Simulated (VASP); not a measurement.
# Si3N4 (P6_3/m) in VASP: further runs

The runs below take Si3N4 through relaxation of cell and atoms, single point, with PBEsol.

Program: VASP 6.6.1. These are calculated values, not measurements. Logs are shortened: lines on timing, memory, paths and dates and some standing lists are left out, and cuts for length are marked.

### 1 The cell of the first run

Symmetry: P6_3/m, No. 176, hexagonal system. The conventional cell has a = 7.604 Å, b = 7.604 Å, c = 2.906 Å, α = 90.00°, β = 90.00°, γ = 120.00°. Within 2.3 Å of Si (site symmetry m) lie 4 N at 1.73 to 1.74 Å. Within 2.3 Å of N (site symmetry m) lie 3 Si at 1.74 Å. Within 2.3 Å of N (site symmetry -6) lie 3 Si at 1.73 Å.

### 2 Relaxation of cell and atoms, PBEsol

Contents of INCAR:

```
SYSTEM = Si3N4
PREC = Accurate
ENCUT = 600
EDIFF = 1E-6
ISMEAR = 0
SIGMA = 0.02
LREAL = .FALSE.
LASPH = .TRUE.
NELM = 100
ALGO = Normal
ISIF = 3
LWAVE = .FALSE.
LCHARG = .FALSE.
GGA = PS
IBRION = 2
NSW = 100
EDIFFG = -0.005
```

Contents of KPOINTS:

```
Automatic mesh
0
G
  6 6 8
  0 0 0
```

Contents of POSCAR:

```
Si3N4
1.0
    7.6044000000      0.0000000000      0.0000000000
   -3.8022000000      6.5856035805      0.0000000000
    0.0000000000      0.0000000000      2.9063000000
Si N
6 8
Direct
    0.7684770000      0.1745570000      0.2500000000
    0.5939200000      0.7684770000      0.7500000000
    0.8254430000      0.5939200000      0.2500000000
    0.2315230000      0.8254430000      0.7500000000
    0.4060800000      0.2315230000      0.2500000000
    0.1745570000      0.4060800000      0.7500000000
    0.0305000000      0.3302400000      0.2500000000
    0.7002600000      0.0305000000      0.7500000000
    0.6697600000      0.7002600000      0.2500000000
    0.9695000000      0.6697600000      0.7500000000
    0.2997400000      0.9695000000      0.2500000000
    0.3302400000      0.2997400000      0.7500000000
    0.6666666667      0.3333333333      0.2500000000
    0.3333333333      0.6666666667      0.7500000000
```

Potentials or basis: VASP PAW PBE potentials, release 64 (Si, N).

Started as:

```bash
$ cat potpaw_PBE.64/Si/POTCAR potpaw_PBE.64/N/POTCAR > POTCAR
$ mpirun -np 1 vasp_std > vasp.out
```

OUTCAR:

```text
SYSTEM = Si3N4
   PREC = Accurate
   ENCUT = 600
   EDIFF = 1E-6
   ISMEAR = 0
   LREAL = .FALSE.
   LASPH = .TRUE.
   NELM = 100
   ISIF = 3
   GGA = PS
   IBRION = 2
   NSW = 100
   EDIFFG = -0.005

 ion  position               nearest neighbor table
   1  0.768  0.175  0.250-  13 1.73   8 1.74   8 1.74   7 1.74   3 3.00   5 3.00   2 3.05   2 3.05
                             6 3.05   6 3.05
   2  0.594  0.768  0.750-  14 1.73   9 1.74   9 1.74   8 1.74   6 3.00   4 3.00   1 3.05   1 3.05
                             3 3.05   3 3.05
   3  0.825  0.594  0.250-  13 1.73  10 1.74  10 1.74   9 1.74   1 3.00   5 3.00   4 3.05   4 3.05
                             2 3.05   2 3.05
   4  0.232  0.825  0.750-  14 1.73  11 1.74  11 1.74  10 1.74   6 3.00   2 3.00   5 3.05   5 3.05
                             3 3.05   3 3.05
   5  0.406  0.232  0.250-  13 1.73  12 1.74  12 1.74  11 1.74   3 3.00   1 3.00   4 3.05   4 3.05
                             6 3.05   6 3.05
   6  0.175  0.406  0.750-  14 1.73   7 1.74   7 1.74  12 1.74   4 3.00   2 3.00   1 3.05   1 3.05
                             5 3.05   5 3.05
   7  0.031  0.330  0.250-   6 1.74   6 1.74   1 1.74
   8  0.700  0.031  0.750-   1 1.74   1 1.74   2 1.74
   9  0.670  0.700  0.250-   2 1.74   2 1.74   3 1.74
  10  0.969  0.670  0.750-   3 1.74   3 1.74   4 1.74
  11  0.300  0.969  0.250-   4 1.74   4 1.74   5 1.74
  12  0.330  0.300  0.750-   5 1.74   5 1.74   6 1.74
  13  0.667  0.333  0.250-   1 1.73   3 1.73   5 1.73
  14  0.333  0.667  0.750-   4 1.73   6 1.73   2 1.73

  LATTYP: Found a hexagonal cell.
 ALAT       =     7.6044000000
 C/A-ratio  =     0.3821866288

  Lattice vectors:

 A1 = (   7.6044000000,   0.0000000000,   0.0000000000)
 A2 = (  -3.8022000000,   6.5856035805,   0.0000000000)
 A3 = (   0.0000000000,   0.0000000000,   2.9063000000)

Analysis of symmetry for initial positions (statically):
=====================================================================
 Subroutine PRICEL returns:
 Original cell was already a primitive cell.

 Routine SETGRP: Setting up the symmetry group for a
 hexagonal supercell.

 Subroutine GETGRP returns: Found 12 space group operations
 (whereof  6 operations were pure point group operations)
 out of a pool of 24 trial point group operations.

The static configuration has the point symmetry S_6 .
 The point group associated with its full space group is C_6h.

Analysis of symmetry for dynamics (positions and initial velocities):
=====================================================================
 Subroutine PRICEL returns:
 Original cell was already a primitive cell.

 Routine SETGRP: Setting up the symmetry group for a
 hexagonal supercell.

 Subroutine GETGRP returns: Found 12 space group operations
 (whereof  6 operations were pure point group operations)
 out of a pool of 24 trial point group operations.

The dynamic configuration has the point symmetry S_6 .
 The point group associated with its full space group is C_6h.

 Subroutine INISYM returns: Found 12 space group operations
 (whereof  6 operations are pure point group operations),
 and found     1 'primitive' translations

----------------------------------------------------------------------------------------

                                     Primitive cell

  volume of cell :     145.5462

  direct lattice vectors                    reciprocal lattice vectors
     7.604400000  0.000000000  0.000000000     0.131502814  0.075923185  0.000000000
    -3.802200000  6.585603580  0.000000000     0.000000000  0.151846370  0.000000000
     0.000000000  0.000000000  2.906300000     0.000000000  0.000000000  0.344080102

  length of vectors
     7.604400000  7.604400000  2.906300000     0.151846370  0.151846370  0.344080102

  position of ions in fractional coordinates (direct lattice)
     0.768477000  0.174557000  0.250000000
     0.593920000  0.768477000  0.750000000
     0.825443000  0.593920000  0.250000000
     0.231523000  0.825443000  0.750000000
     0.406080000  0.231523000  0.250000000
     0.174557000  0.406080000  0.750000000
     0.030500000  0.330240000  0.250000000
     0.700260000  0.030500000  0.750000000
     0.669760000  0.700260000  0.250000000
     0.969500000  0.669760000  0.750000000
     0.299740000  0.969500000  0.250000000
     0.330240000  0.299740000  0.750000000
     0.666666667  0.333333333  0.250000000
     0.333333333  0.666666667  0.750000000
[... 41 lines left out ...]

 Found     40 irreducible k-points:

 Following reciprocal coordinates:
            Coordinates               Weight
  0.000000  0.000000  0.000000      1.000000
  0.166667  0.000000  0.000000      6.000000
  0.333333 -0.000000  0.000000      6.000000
  0.500000  0.000000  0.000000      3.000000
  0.166667  0.166667  0.000000      6.000000
  0.333333  0.166667  0.000000      6.000000
[... 16 lines left out ...]
 -0.333333  0.500000 -0.250000     12.000000
  0.333333  0.333333  0.250000      4.000000
 [... further k-points ...]
   k-points           NKPTS =     40   k-points in BZ     NKDIM =     40   number of bands    NBANDS=     40
   number of dos      NEDOS =    301   number of ions     NIONS =     14
   total plane-waves  NPLWV =  98304
   dimension x,y,z NGX =    64 NGY =   64 NGZ =   24
   dimension x,y,z NGXF=   128 NGYF=  128 NGZF=   48
   ions per type =               6   8
   NGX,Y,Z   is equivalent  to a cutoff of  13.99, 13.99, 13.73 a.u.
   NGXF,Y,Z  is equivalent  to a cutoff of  27.98, 27.98, 27.46 a.u.
 SYSTEM =  Si3N4
   PREC   = accura    normal or accurate (medium, high low for compatibility)
   ISTART =      0    job   : 0-new  1-cont  2-samecut
   ICHARG =      2    charge: 1-file 2-atom 10-const
   ISPIN  =      1    spin polarized calculation?
   LNONCOLLINEAR =      F non collinear calculations
   LSORBIT =      F    spin-orbit coupling
   LASPH  =      T    aspherical Exc in radial PAW
   ENCUT  =  600.0 eV  44.10 Ry    6.64 a.u.  15.19 15.19  5.80*2*pi/ulx,y,z
   NELM   =    100;   NELMIN=  2; NELMDL= -5     # of ELM steps
   EDIFF  = 0.1E-05   stopping-criterion for ELM
   LREAL  =      F    real-space projection
   EDIFFG = -.5E-02   stopping-criterion for IOM
   NSW    =    100    number of steps for IOM
   IBRION =      2    ionic relax: 0-MD 1-quasi-New 2-CG
   NFREE  =      1    steps in history (QN), initial steepest desc. (CG)
   ISIF   =      3    stress and relaxation
   ISYM   =      2    0-nonsym 1-usesym 2-fastsym
   POTIM  = 0.5000    time-step for ionic-motion
   TEBEG  =    0.0;   TEEND  =   0.0 temperature during run
   PSTRESS=    0.0 pullay stress
   NELECT =      64.0000    total number of electrons
   NUPDOWN=      -1.0000    fix difference up-down
   EMIN   =  10.00;   EMAX   =-10.00  energy-range for DOS
   EFERMI =   0.00;   METHOD = LEGACY
   ISMEAR =     0;   SIGMA  =   0.02  broadening in eV -4-tet -1-fermi 0-gaus
   EFERMI_NEDOS =   21; number of points for ismear=-14 and -15
   IALGO  =     38    algorithm
   IMIX   =      4    mixing-type and parameters
     AMIX     =   0.40;   BMIX     =  1.00
     AMIX_MAG =   1.60;   BMIX_MAG =  1.00
  volume/ion in A,a.u.               =      10.40        70.16
  Fermi-wavevector in a.u.,A,eV,Ry     =   1.244900  2.352520 21.085986  1.549776
  Thomas-Fermi vector in A             =   2.379146
   LORBIT       =      0    0 simple, 1 ext, 2 COOP (PROOUT), +10 PAW based schemes
   GGA     = PS    functional components
   LHFCALC =     F    Hartree Fock is set to
   AEXX    =    0.0000 exact exchange contribution
   IVDW    =     0    specifies the selected vdW correction
   LEPSILON=     F    determine dielectric tensor
   LRPA    =     F    only Hartree local field effects (RPA)
 conjugate gradient relaxation of ions
 non-spin polarized calculation
 Gauss-broadening in eV      SIGMA  =   0.02
  energy-cutoff  :      600.00
  volume of cell :      145.55
 maximum number of plane-waves:      4902
 NGX is ok and might be reduce to    64

--------------------------------------- Ionic step        1  -------------------------------------------

 number of electron      63.9999994 magnetization

 Free energy of the ion-electron system (eV)
  ---------------------------------------------------
  ext. energy  EPLUGINS =         0.00000000
  ---------------------------------------------------
  free energy    TOTEN  =      -120.38913555 eV

  energy without entropy =     -120.38913555  energy(sigma->0) =     -120.38913555

------------------------ aborting loop because EDIFF is reached ----------------------------------------

  FORCE on cell =-STRESS in cart. coord.  units (eV):
  Direction    XX          YY          ZZ          XY          YZ          ZX
  --------------------------------------------------------------------------------------
  -------------------------------------------------------------------------------------
  Total        1.7894885      1.7894885      1.6301038     -0.0000001      0.0000000      0.0000000
  in kB       19.6987433     19.6987433     17.9442314     -0.0000012      0.0000000      0.0000000
  external PRESSURE =      19.1139060 kB  Pullay stress =       0.0000000 kB
[... 125 lines left out ...]
  FREE ENERGIE OF THE ION-ELECTRON SYSTEM (eV)
  ---------------------------------------------------
  free  energy   TOTEN  =      -120.3960297209 eV

  energy  without entropy=     -120.3960297209  energy(sigma->0) =     -120.39602972

[... ionic steps 4 to 9 ...]

--------------------------------------- Ionic step       10  -------------------------------------------

 number of electron      63.9999996 magnetization

------------------------ aborting loop because EDIFF is reached ----------------------------------------
[... 91 lines left out ...]
--------------------------------------- Ionic step       12  -------------------------------------------

 number of electron      63.9999996 magnetization

 Free energy of the ion-electron system (eV)
  ---------------------------------------------------
  ext. energy  EPLUGINS =         0.00000000
  ---------------------------------------------------
  free energy    TOTEN  =      -120.39678047 eV

  energy without entropy =     -120.39678047  energy(sigma->0) =     -120.39678047

 E-fermi :   6.7351     XC(G=0): -10.9900

 val. band max:        6.6005437297   @ k =   0.0000   0.0000   0.1250
 cond. band min:      10.7954340517   @ k =   0.0000   0.0000   0.0000
 fundamental gap:      4.1948903220
 Fermi energy:         6.7350547673

 k-point     1 :       0.0000    0.0000    0.0000
  band No.  band energies     occupation
      1     -11.5490      2.00000
      2     -10.0734      2.00000
      3     -10.0734      2.00000
      4      -9.4512      2.00000
      5      -9.3117      2.00000
      6      -9.3117      2.00000
[... 1021 lines left out ...]
     39      14.0012      0.00000
     40      14.2228      0.00000

 [... further k-points ...]

------------------------ aborting loop because EDIFF is reached ----------------------------------------

  FORCE on cell =-STRESS in cart. coord.  units (eV):
  Direction    XX          YY          ZZ          XY          YZ          ZX
  --------------------------------------------------------------------------------------
  -------------------------------------------------------------------------------------
  Total        0.0052598      0.0052598     -0.0039314     -0.0000001      0.0000000      0.0000000
  in kB        0.0574880      0.0574880     -0.0429691     -0.0000012      0.0000000      0.0000000
  external PRESSURE =       0.0240023 kB  Pullay stress =       0.0000000 kB
[... 29 lines left out ...]
  FREE ENERGIE OF THE ION-ELECTRON SYSTEM (eV)
  ---------------------------------------------------
  free  energy   TOTEN  =      -120.3967804741 eV

  energy  without entropy=     -120.3967804741  energy(sigma->0) =     -120.39678047

 reached required accuracy - stopping structural energy minimisation
```

Run time: 17 min. Hardware: 1 thread of Intel Xeon 6975P-C (Granite Rapids), shared host; peak memory 0.43 GiB.

What came out:

| Quantity | Value |
| --- | --- |
| Free energy | -120.3968 eV |
| Relaxed volume | 10.47 Å³/atom |
| Relaxed cell | a = 7.626 Å, b = 7.626 Å, c = 2.911 Å, α = 90.00°, β = 90.00°, γ = 120.00° |
| Space group after relaxing (to 0.1 Å) | P6_3/m (No. 176) |
| Energy gained by relaxing | 0.5 meV/atom |
| Ionic steps | 12 |
| Pressure after relaxing | 0.0 GPa |
| Largest force after relaxing | 0.004 eV/Å |
| Band gap on the k mesh | 4.19 eV (least direct gap 4.38 eV) |

Forces on the atoms (eV/Å):
```
Si   0.000 -0.001  0.000
Si   0.001  0.000  0.000
Si   0.001  0.001  0.000
Si   0.000  0.001  0.000
Si  -0.001  0.000  0.000
Si  -0.001 -0.001  0.000
N    0.002 -0.003  0.000
N    0.004  0.000  0.000
N    0.002  0.003  0.000
N   -0.002  0.003  0.000
N   -0.004  0.000  0.000
N   -0.002 -0.003  0.000
N    0.000  0.000  0.000
N    0.000  0.000  0.000
```

Step by step:
```
step  energy change (eV)  largest force (eV/Å)  pressure (GPa)  volume (Å³)
   1              0.0000                0.0551            1.91       145.55
   2              0.0056                0.0691           -2.55       148.17
   3             -0.0069                0.0223           -0.03       146.66
   4             -0.0069                0.0223            0.01       146.63
   5             -0.0071                0.0382            0.00       146.64
   6             -0.0071                0.0350            0.00       146.64
   7             -0.0073                0.0154           -0.02       146.65
   8             -0.0073                0.0239           -0.03       146.65
   9             -0.0074                0.0186           -0.01       146.63
  10             -0.0076                0.0226            0.03       146.58
  11             -0.0076                0.0145           -0.02       146.60
  12             -0.0076                0.0038            0.00       146.59
```

Final structure:
```
Si N
1.0
     7.62599    0.00000    0.00000
    -3.81299    6.60430    0.00000
     0.00000    0.00000    2.91057
Si N
6 8
Direct
  0.76752 0.17391 0.25000
  0.59361 0.76752 0.75000
  0.82609 0.59361 0.25000
  0.23248 0.82609 0.75000
  0.40639 0.23248 0.25000
  0.17391 0.40639 0.75000
  0.02955 0.33002 0.25000
  0.69953 0.02955 0.75000
  0.66998 0.69953 0.25000
  0.97045 0.66998 0.75000
  0.30047 0.97045 0.25000
  0.33002 0.30047 0.75000
  0.66667 0.33333 0.25000
  0.33333 0.66667 0.75000
```

Levels at points of the mesh, in eV from the valence-band top:
```csv
k point,band 28,band 29,band 30,band 31,band 32,band 33,band 34,band 35,band 36,band 37
"(0.00, 0.00, 0.00)",-1.29,-1.29,-0.46,-0.37,-0.19,4.19,4.61,4.79,4.79,5.09
"(0.50, 0.00, 0.00)",-1.68,-1.36,-0.76,-0.32,-0.25,4.50,4.60,4.75,5.16,5.68
"(0.00, 0.00, 0.50)",-1.62,-1.62,-1.62,-1.36,-1.36,4.55,4.55,4.55,4.55,7.18
"(0.50, 0.00, 0.50)",-1.89,-1.49,-1.49,-1.05,-1.05,4.63,4.63,5.71,5.71,6.05
```

Caveat: the PAW data sets were made with another functional, which shifts forces and pressure a little. Zero-point motion and thermal expansion aren't in these numbers.

(Part 1 of 2 ends here.)
